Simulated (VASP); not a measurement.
# WS2 (P6_3/mmc) in VASP: single point with PBE

Aim: the single point of WS2 with PBE.

All numbers are computed with VASP 6.6.1; they aren't measurements. Logs are shortened: lines on timing, memory, paths and dates and some standing lists are left out, and cuts for length are marked.

## (1) The cell of the first run

Symmetry: P6_3/mmc, No. 194, hexagonal system. The conventional cell has a = 3.127 Å, b = 3.127 Å, c = 12.165 Å, α = 90.00°, β = 90.00°, γ = 120.00°. W (site symmetry -6m2) has 6 S at 2.40 Å and 6 W at 3.13 Å within 3.2 Å. S (site symmetry 3m) has 3 W at 2.40 Å and 7 S at 3.13 to 3.16 Å within 3.2 Å.

## (2) Single point, PBE

File INCAR:

```
SYSTEM = WS2
ALGO = Normal
EDIFF = 1E-6
ENCUT = 500
GGA = PE
GGA_COMPAT = .False.
ISIF = 2
ISMEAR = -1
LASPH = .True.
LCHARG = .False.
LREAL = .False.
LWAVE = .False.
NBANDS = 122
NELM = 120
PREC = Accurate
SIGMA = 0.01
```

File KPOINTS:

```
k-points
0
Gamma
  2 2 1
  0 0 0
```

File POSCAR:

```
WS2
1.0
    6.2541663100     -0.0000000564      0.0000000000
   -3.1270831062      5.4162669307      0.0000000000
    0.0000000000      0.0000000000     12.1647637100
W S
8 16
Direct
    0.1666666667      0.3333333333      0.2500000000
    0.3333333333      0.1666666667      0.7500000000
    0.1666666667      0.8333333333      0.2500000000
    0.3333333333      0.6666666667      0.7500000000
    0.6666666667      0.3333333333      0.2500000000
    0.8333333333      0.1666666667      0.7500000000
    0.6666666667      0.8333333333      0.2500000000
    0.8333333333      0.6666666667      0.7500000000
    0.1666666667      0.3333333333      0.6202338813
    0.3333333333      0.1666666667      0.1202338813
    0.1666666667      0.3333333333      0.8797661187
    0.3333333333      0.1666666667      0.3797661187
    0.1666666667      0.8333333333      0.6202338813
    0.3333333333      0.6666666667      0.1202338813
    0.1666666667      0.8333333333      0.8797661187
    0.3333333333      0.6666666667      0.3797661187
    0.6666666667      0.3333333333      0.6202338813
    0.8333333333      0.1666666667      0.1202338813
    0.6666666667      0.3333333333      0.8797661187
    0.8333333333      0.1666666667      0.3797661187
    0.6666666667      0.8333333333      0.6202338813
    0.8333333333      0.6666666667      0.1202338813
    0.6666666667      0.8333333333      0.8797661187
    0.8333333333      0.6666666667      0.3797661187
```

Potentials or basis: VASP PAW PBE potentials, release 64 (W_sv, S).

Command:

```console
$ cat potpaw_PBE.64/W_sv/POTCAR potpaw_PBE.64/S/POTCAR > POTCAR
$ mpirun -np 1 vasp_std > vasp.out
```

OUTCAR:

```text
SYSTEM = WS2
   EDIFF = 1E-6
   ENCUT = 500
   GGA = PE
   ISIF = 2
   ISMEAR = -1
   LASPH = .True.
   LREAL = .False.
   NELM = 120
   PREC = Accurate

 ion  position               nearest neighbor table
   1  0.167  0.333  0.250-  10 2.40  12 2.40  14 2.40  16 2.40  18 2.40  20 2.40   7 3.13   7 3.13
                             3 3.13   3 3.13   5 3.13   5 3.13
   2  0.333  0.167  0.750-   9 2.40  11 2.40  13 2.40  15 2.40  17 2.40  19 2.40   8 3.13   8 3.13
                             4 3.13   4 3.13   6 3.13   6 3.13
   3  0.167  0.833  0.250-  14 2.40  16 2.40  10 2.40  12 2.40  22 2.40  24 2.40   5 3.13   5 3.13
                             1 3.13   1 3.13   7 3.13   7 3.13
   4  0.333  0.667  0.750-  13 2.40  15 2.40   9 2.40  11 2.40  21 2.40  23 2.40   6 3.13   6 3.13
                             2 3.13   2 3.13   8 3.13   8 3.13
   5  0.667  0.333  0.250-  18 2.40  20 2.40  22 2.40  24 2.40  10 2.40  12 2.40   3 3.13   3 3.13
                             7 3.13   7 3.13   1 3.13   1 3.13
   6  0.833  0.167  0.750-  17 2.40  19 2.40  21 2.40  23 2.40   9 2.40  11 2.40   4 3.13   4 3.13
                             8 3.13   8 3.13   2 3.13   2 3.13
   7  0.667  0.833  0.250-  22 2.40  24 2.40  18 2.40  20 2.40  14 2.40  16 2.40   1 3.13   1 3.13
                             5 3.13   5 3.13   3 3.13   3 3.13
   8  0.833  0.667  0.750-  21 2.40  23 2.40  17 2.40  19 2.40  13 2.40  15 2.40   2 3.13   2 3.13
                             6 3.13   6 3.13   4 3.13   4 3.13
   9  0.167  0.333  0.620-   2 2.40   4 2.40   6 2.40
  10  0.333  0.167  0.120-   1 2.40   3 2.40   5 2.40
  11  0.167  0.333  0.880-   2 2.40   4 2.40   6 2.40
  12  0.333  0.167  0.380-   1 2.40   3 2.40   5 2.40
  13  0.167  0.833  0.620-   4 2.40   2 2.40   8 2.40
  14  0.333  0.667  0.120-   3 2.40   1 2.40   7 2.40
[... 8 lines left out ...]
  23  0.667  0.833  0.880-   8 2.40   6 2.40   4 2.40
  24  0.833  0.667  0.380-   7 2.40   5 2.40   3 2.40

  LATTYP: Found a hexagonal cell.
 ALAT       =     6.2541663100
 C/A-ratio  =     1.9450655942

  Lattice vectors:

 A1 = (   6.2541663100,  -0.0000000564,   0.0000000000)
 A2 = (  -3.1270831062,   5.4162669307,   0.0000000000)
 A3 = (   0.0000000000,   0.0000000000,  12.1647637100)

Analysis of symmetry for initial positions (statically):
=====================================================================
 Subroutine PRICEL returns following result:

  LATTYP: Found a hexagonal cell.
 ALAT       =     3.1270831550
 C/A-ratio  =     3.8901311884

  Lattice vectors:

 A1 = (   3.1270831550,  -0.0000000282,   0.0000000000)
 A2 = (  -1.5635415531,   2.7081334654,   0.0000000000)
 A3 = (   0.0000000000,   0.0000000000,  12.1647637100)

   4 primitive cells build up your supercell.

 Routine SETGRP: Setting up the symmetry group for a
 hexagonal supercell.

 Subroutine GETGRP returns: Found 24 space group operations
 (whereof 12 operations were pure point group operations)
 out of a pool of 24 trial point group operations.

The static configuration has the point symmetry D_3d.
 The point group associated with its full space group is D_6h.

Analysis of symmetry for dynamics (positions and initial velocities):
=====================================================================
 Subroutine PRICEL returns following result:

  LATTYP: Found a hexagonal cell.
 ALAT       =     3.1270831550
 C/A-ratio  =     3.8901311884

  Lattice vectors:

 A1 = (   3.1270831550,  -0.0000000282,   0.0000000000)
 A2 = (  -1.5635415531,   2.7081334654,   0.0000000000)
 A3 = (   0.0000000000,   0.0000000000,  12.1647637100)

   4 primitive cells build up your supercell.

 Routine SETGRP: Setting up the symmetry group for a
 hexagonal supercell.

 Subroutine GETGRP returns: Found 24 space group operations
 (whereof 12 operations were pure point group operations)
 out of a pool of 24 trial point group operations.

The dynamic configuration has the point symmetry D_3d.
 The point group associated with its full space group is D_6h.

 Subroutine INISYM returns: Found 24 space group operations
 (whereof 12 operations are pure point group operations),
 and found     4 'primitive' translations

----------------------------------------------------------------------------------------

                                     Primitive cell

  volume of cell :     103.0180

  direct lattice vectors                    reciprocal lattice vectors
     3.127083155 -0.000000028  0.000000000     0.319786829  0.184629008  0.000000000
    -1.563541553  2.708133465  0.000000000     0.000000003  0.369258021  0.000000000
     0.000000000  0.000000000 12.164763710     0.000000000  0.000000000  0.082204638

  length of vectors
     3.127083155  3.127083154 12.164763710     0.369258021  0.369258021  0.082204638

  position of ions in fractional coordinates (direct lattice)
     0.333333333  0.666666667  0.250000000
     0.666666667  0.333333333  0.750000000
     0.333333333  0.666666667  0.620233881
     0.666666667  0.333333333  0.120233881
     0.333333333  0.666666667  0.879766119
     0.666666667  0.333333333  0.379766119

  ion indices of the primitive-cell ions
   primitive index   ion index
                 1           1
                 2           2
                 3           9
                 4          10
                 5          11
                 6          12

----------------------------------------------------------------------------------------

 KPOINTS: k-points

Automatic generation of k-mesh.
 Grid dimensions read from file:
 generate k-points for:    2    2    1

 Generating k-lattice:

  Cartesian coordinates                     Fractional coordinates (reciprocal lattice)
     0.079946707  0.046157252  0.000000000     0.500000000  0.000000000  0.000000000
     0.000000001  0.092314505  0.000000000    -0.000000000  0.500000000  0.000000000
     0.000000000  0.000000000  0.082204638     0.000000000  0.000000000  1.000000000

  Length of vectors
     0.092314505  0.092314505  0.082204638

  Shift w.r.t. Gamma in fractional coordinates (k-lattice)
     0.000000000  0.000000000  0.000000000

 Subroutine IBZKPT returns following result:
 ===========================================

 Found      2 irreducible k-points:

 Following reciprocal coordinates:
            Coordinates               Weight
  0.000000  0.000000  0.000000      1.000000
  0.500000  0.000000  0.000000      3.000000
   k-points           NKPTS =      2   k-points in BZ     NKDIM =      2   number of bands    NBANDS=    122
   number of dos      NEDOS =    301   number of ions     NIONS =     24
   total plane-waves  NPLWV = 207360
   dimension x,y,z NGX =    48 NGY =   48 NGZ =   90
   dimension x,y,z NGXF=    96 NGYF=   96 NGZF=  180
   ions per type =               8  16
   NGX,Y,Z   is equivalent  to a cutoff of  12.76, 12.76, 12.30 a.u.
   NGXF,Y,Z  is equivalent  to a cutoff of  25.52, 25.52, 24.60 a.u.
 SYSTEM =  WS2
   PREC   = accura    normal or accurate (medium, high low for compatibility)
   ISTART =      0    job   : 0-new  1-cont  2-samecut
   ICHARG =      2    charge: 1-file 2-atom 10-const
   ISPIN  =      1    spin polarized calculation?
   LNONCOLLINEAR =      F non collinear calculations
   LSORBIT =      F    spin-orbit coupling
   LASPH  =      T    aspherical Exc in radial PAW
   ENCUT  =  500.0 eV  36.75 Ry    6.06 a.u.  11.40 11.40 22.18*2*pi/ulx,y,z
   NELM   =    120;   NELMIN=  2; NELMDL= -5     # of ELM steps
   EDIFF  = 0.1E-05   stopping-criterion for ELM
   LREAL  =      F    real-space projection
[... 7 lines left out ...]
   TEBEG  =    0.0;   TEEND  =   0.0 temperature during run
   PSTRESS=    0.0 pullay stress
   NELECT =     208.0000    total number of electrons
   NUPDOWN=      -1.0000    fix difference up-down
   EMIN   =  10.00;   EMAX   =-10.00  energy-range for DOS
   EFERMI =   0.00;   METHOD = LEGACY
   ISMEAR =    -1;   SIGMA  =   0.01  broadening in eV -4-tet -1-fermi 0-gaus
   EFERMI_NEDOS =   21; number of points for ismear=-14 and -15
   IALGO  =     38    algorithm
   IMIX   =      4    mixing-type and parameters
     AMIX     =   0.40;   BMIX     =  1.00
     AMIX_MAG =   1.60;   BMIX_MAG =  1.00
  volume/ion in A,a.u.               =      17.17       115.87
  Fermi-wavevector in a.u.,A,eV,Ry     =   1.303482  2.463223 23.117171  1.699064
  Thomas-Fermi vector in A             =   2.434481
   LORBIT       =      0    0 simple, 1 ext, 2 COOP (PROOUT), +10 PAW based schemes
   GGA     = PE    functional components
   LHFCALC =     F    Hartree Fock is set to
   AEXX    =    0.0000 exact exchange contribution
   IVDW    =     0    specifies the selected vdW correction
   LEPSILON=     F    determine dielectric tensor
   LRPA    =     F    only Hartree local field effects (RPA)
 non-spin polarized calculation
  energy-cutoff  :      500.00
  volume of cell :      412.07
 maximum number of plane-waves:     10497
 NGX is ok and might be reduce to    48

 number of electron     208.0000005 magnetization

 Free energy of the ion-electron system (eV)
  ---------------------------------------------------
  ext. energy  EPLUGINS =         0.00000000
  ---------------------------------------------------
  free energy    TOTEN  =      -188.78326277 eV

  energy without entropy =     -188.78326277  energy(sigma->0) =     -188.78326277

 E-fermi :   8.1190     XC(G=0): -11.1522

 val. band max:        7.8745478709   @ k =   0.0000   0.0000   0.0000
 cond. band min:       9.2031535442   @ k =   0.5000   0.0000   0.0000
 fundamental gap:      1.3286056733
 Fermi energy:         8.1190148570

 k-point     1 :       0.0000    0.0000    0.0000
  band No.  band energies     occupation
      1     -66.6663      2.00000
      2     -66.6663      2.00000
      3     -66.6447      2.00000
      4     -66.6447      2.00000
      5     -66.6447      2.00000
      6     -66.6447      2.00000
[... 108 lines left out ...]
    115      10.4022      0.00000
    116      10.4023      0.00000

 k-point     2 :       0.5000    0.0000    0.0000
  band No.  band energies     occupation
      1     -66.6555      2.00000
      2     -66.6555      2.00000
      3     -66.6555      2.00000
      4     -66.6555      2.00000
      5     -66.6447      2.00000
      6     -66.6447      2.00000
[... 108 lines left out ...]
    115      10.1523      0.00000
    116      10.1523      0.00000
 [bands above 116 left out]

------------------------ aborting loop because EDIFF is reached ----------------------------------------

  FORCE on cell =-STRESS in cart. coord.  units (eV):
  Direction    XX          YY          ZZ          XY          YZ          ZX
  --------------------------------------------------------------------------------------
  -------------------------------------------------------------------------------------
  Total       18.1870721     18.1870721     13.8234470     -0.0000000      0.0000000     -0.0000000
  in kB       70.7131543     70.7131543     53.7469436     -0.0000000      0.0000000     -0.0000000
  external PRESSURE =      65.0577507 kB  Pullay stress =       0.0000000 kB

 VOLUME and BASIS-vectors are now :
 -----------------------------------------------------------------------------
  energy-cutoff  :      500.00
  volume of cell :      412.07
      direct lattice vectors                 reciprocal lattice vectors
     6.254166310 -0.000000056  0.000000000     0.159893414  0.092314504  0.000000000
    -3.127083106  5.416266931  0.000000000     0.000000002  0.184629011  0.000000000
     0.000000000  0.000000000 12.164763710     0.000000000  0.000000000  0.082204638

 POSITION                                       TOTAL-FORCE (eV/Angst)
 -----------------------------------------------------------------------------------
      0.00000      1.80542      3.04119        -0.000000     -0.000000      0.000000
      1.56354      0.90271      9.12357        -0.000000      0.000000      0.000000
     -1.56354      4.51356      3.04119        -0.000000     -0.000000      0.000000
      0.00000      3.61084      9.12357         0.000000      0.000000      0.000000
      3.12708      1.80542      3.04119        -0.000000     -0.000000      0.000000
      4.69062      0.90271      9.12357        -0.000000     -0.000000      0.000000
[... 16 lines left out ...]
      1.56354      4.51356     10.70215        -0.000000      0.000000      0.003161
      3.12708      3.61084      4.61977         0.000000      0.000000      0.003161
 -----------------------------------------------------------------------------------
    total drift:                               -0.000001      0.000000      0.000000

  FREE ENERGIE OF THE ION-ELECTRON SYSTEM (eV)
  ---------------------------------------------------
  free  energy   TOTEN  =      -188.7832627741 eV

  energy  without entropy=     -188.7832627741  energy(sigma->0) =     -188.78326277
```

Run time: 3.7 min. Hardware: 1 thread of Intel Xeon 8481C, shared host; peak memory 0.47 GiB.

What came out:

```yaml
Free_energy: -188.7833 eV
Pressure: 6.5 GPa
Largest_force: 0.003 eV/Å
Band_gap_on_the_k_mesh: 1.33 eV
```

Forces in eV/Å, atoms in the order of the input:
```
W    0.000  0.000  0.000
W    0.000  0.000  0.000
W    0.000  0.000  0.000
W    0.000  0.000  0.000
W    0.000  0.000  0.000
W    0.000  0.000  0.000
W    0.000  0.000  0.000
W    0.000  0.000  0.000
S    0.000  0.000 -0.003
S    0.000  0.000 -0.003
S    0.000  0.000  0.003
S    0.000  0.000  0.003
S    0.000  0.000 -0.003
S    0.000  0.000 -0.003
S    0.000  0.000  0.003
S    0.000  0.000  0.003
S    0.000  0.000 -0.003
S    0.000  0.000 -0.003
S    0.000  0.000  0.003
S    0.000  0.000  0.003
S    0.000  0.000 -0.003
S    0.000  0.000 -0.003
S    0.000  0.000  0.003
S    0.000  0.000  0.003
```

Stress tensor (GPa, compression positive):
```
7.07 0.00 0.00
0.00 7.07 0.00
0.00 0.00 5.37
```

Levels at points of the mesh, in eV from the valence-band top:
| k point | band 102 | band 103 | band 104 | band 105 | band 106 | band 107 |
| --- | --- | --- | --- | --- | --- | --- |
| (0.00, 0.00, 0.00) | -1.47 | -1.35 | 0.00 | 2.39 | 2.39 | 2.39 |
| (0.50, 0.00, 0.00) | -1.29 | -1.16 | -1.16 | 1.33 | 1.33 | 1.47 |

Caveat: the k points lie up to 0.58 Å⁻¹ apart; spin-orbit coupling is left out, which moves the levels of the heavy elements; this functional lacks dispersion, which binds layers or chains, so the pressure and a relaxed spacing across them are unreliable.
